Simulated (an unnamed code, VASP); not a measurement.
**TlBr: VASP beside the unnamed code**

POSCAR

```
TlBr
1.0
    3.9451847160      0.0000000000      0.0000000000
    0.0000000000      3.9451847160      0.0000000000
    0.0000000000      0.0000000000      3.9451847160
Tl Br
1 1
Direct
    0.0000000000      0.0000000000      0.0000000000
    0.5000000000      0.5000000000      0.5000000000
```

INCAR.step1

```
PREC     = Accurate       # precision mode
ENCUT    = 400            # plane-wave cutoff, eV
EDIFF    = 1E-5           # SCF threshold, eV
ISMEAR   = 0              # smearing method
SIGMA    = 0.01           # smearing width, eV
LREAL    = False          # projectors in reciprocal space
LASPH    = True           # aspherical terms in the spheres
NELM     = 120            # most SCF steps
ALGO     = Normal         # electronic algorithm
ISIF     = 2              # what is computed and relaxed
LWAVE    = True           # write WAVECAR
LCHARG   = False          # write CHGCAR
NBANDS   = 17             # bands
GGA      = PE             # functional
GGA_COMPAT= False
```

INCAR.step2

```
PREC     = Accurate       # precision mode
ENCUT    = 400            # plane-wave cutoff, eV
EDIFF    = 1E-6           # SCF threshold, eV
ISMEAR   = 0              # smearing method
SIGMA    = 0.01           # smearing width, eV
LREAL    = False          # projectors in reciprocal space
LASPH    = True           # aspherical terms in the spheres
NELM     = 120            # most SCF steps
ALGO     = Normal         # electronic algorithm
ISIF     = 2              # what is computed and relaxed
LWAVE    = False          # write WAVECAR
LCHARG   = False          # write CHGCAR
GGA      = PE             # functional
LHFCALC  = True           # exact exchange
AEXX     = 1.0            # exact-exchange fraction
ALDAC    = 0.0          
AGGAC    = 0.0          
PRECFOCK = Normal       
NBANDS   = 17             # bands
ISTART   = 1            
GGA_COMPAT= False
```

KPOINTS

```
Automatic mesh
0
Gamma
  4 4 4
```

Input for the unnamed code:

```yaml
crystal:
  lattice:
    - [3.945184716, 0.0, 0.0]
    - [0.0, 3.945184716, 0.0]
    - [0.0, 0.0, 3.945184716]
  atoms:
    - { symbol: Tl, position: [0.0, 0.0, 0.0] }
    - { symbol: Br, position: [0.5, 0.5, 0.5] }
kpoints:
  mp_grid: { grid: [4, 4, 4] }
  band_path:
    path:
      - [0.0, 0.0, 0.0]
      - [0.0, 0.5, 0.0]
      - [0.5, 0.5, 0.0]
      - [0.5, 0.5, 0.5]
      - [0.0, 0.0, 0.5]
    npoints: 1
hamiltonian:
  xc: hf
scf:
  occupations: { method: fixed }
  n_extra_bands: 4
output:
  forces: true
  stress: true
  eigenvalues: true
```

Alike in both runs: task single point; functional HF; k mesh 4 × 4 × 4; no spin polarisation.

```csv
,VASP,unnamed code
version,VASP 6.6.1,unnamed code
potentials or method,"VASP PAW PBE potentials, release 64 (Tl_d, Br)","plane waves, PAW"
plane-wave cutoff (eV),400,420
occupations,"gaussian, width 0.01 eV",fixed
valence electrons in the cell,20,20
```

```tsv
	VASP	unnamed code	unnamed code less VASP
gap on the k mesh at the Fermi level (eV)	7.71	7.62	-0.092
pressure (GPa)	6.5	7.0	+0.54
```

VASP's potentials were made for PBE, not for HF. The unnamed code's warnings: stress exchange threshold loose, stress scf threshold loose.

Neither program's run includes spin-orbit coupling.

How long it took:

|  | VASP | unnamed code |
| --- | --- | --- |
| wall time | not given | 14 s |
| run on | 1 core | 2 threads |
| processor | Intel Xeon Platinum 8259CL (Skylake/Cascade Lake) | AMD EPYC 7R13 (Zen 3) |
| GPUs | none | 1 NVIDIA H100 GPU |
| launch command | `mpirun -np 1 vasp_std > vasp.out` | not recorded |

Each time is that of a single run on a host shared with other jobs, which can slow it. A time includes anything else that the run computed. The unnamed code was a development build. These times show the scale of the cost.
